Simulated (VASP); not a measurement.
Runs of VASP 6.6.1 on ScSi2. The structure is that of space group P6/mmm (No. 191), or close to it. The cells are those of the table. 

| task | cell | cutoff (eV) | gap on the mesh (eV) | pressure (GPa) |
| --- | --- | --- | --- | --- |
| single point | a = 3.862, b = 3.862, c = 3.336 Å, angles 90.0, 90.0, 120.0°, 3 atoms | 520 | none | (a) |
| relaxation of cell and atoms | relaxed to 10 GPa from a = 3.660, b = 3.660, c = 3.870 Å, angles 90.0, 90.0, 120.0°, 3 atoms | 600 | none | 10.0 |
| single point | a = 3.985, b = 3.985, c = 3.592 Å, angles 90.0, 90.0, 120.0°, 3 atoms | 520 | none | 2.2 |
| single point | a = 3.923, b = 3.923, c = 3.458 Å, angles 90.0, 90.0, 120.0°, 3 atoms | 520 | none | 10.3 |
| relaxation of cell and atoms | relaxed to 2 GPa from a = 3.660, b = 3.660, c = 3.870 Å, angles 90.0, 90.0, 120.0°, 3 atoms | 600 | none | 2.0 |

Alike in all rows: level r2SCAN; potentials or basis VASP PAW PBE potentials, release 64 (Sc_sv, Si); no spin polarisation; k mesh 8 × 8 × 7; smearing fermi-dirac 0.05 eV.

Estimate the missing entries.

(a) 20.4.

Caveats: the PAW data sets were made with another functional, which shifts forces and pressure a little; an odd number of electrons without spin polarisation forces a metal; a magnetic or distorted state may lie lower; the cell stands under pressure (at least some runs); the cell is relaxed towards a set pressure, so the run minimises the enthalpy, not the energy (at least some runs).

A gap of «none» marks levels without a gap at the run's occupations.

Wall time of the runs with 3 atoms in the input: r2SCAN single point (3 runs), 54 to 61 s each; r2SCAN cell relaxation (2 runs), 6.3 to 8.2 min each. They ran on one MPI rank of Intel Xeon 6975P-C (Granite Rapids). Launch command: `mpirun -np 1 vasp_std > vasp.out`. The times give a sense of scale, and aren't a controlled comparison. The hosts were shared with other jobs.
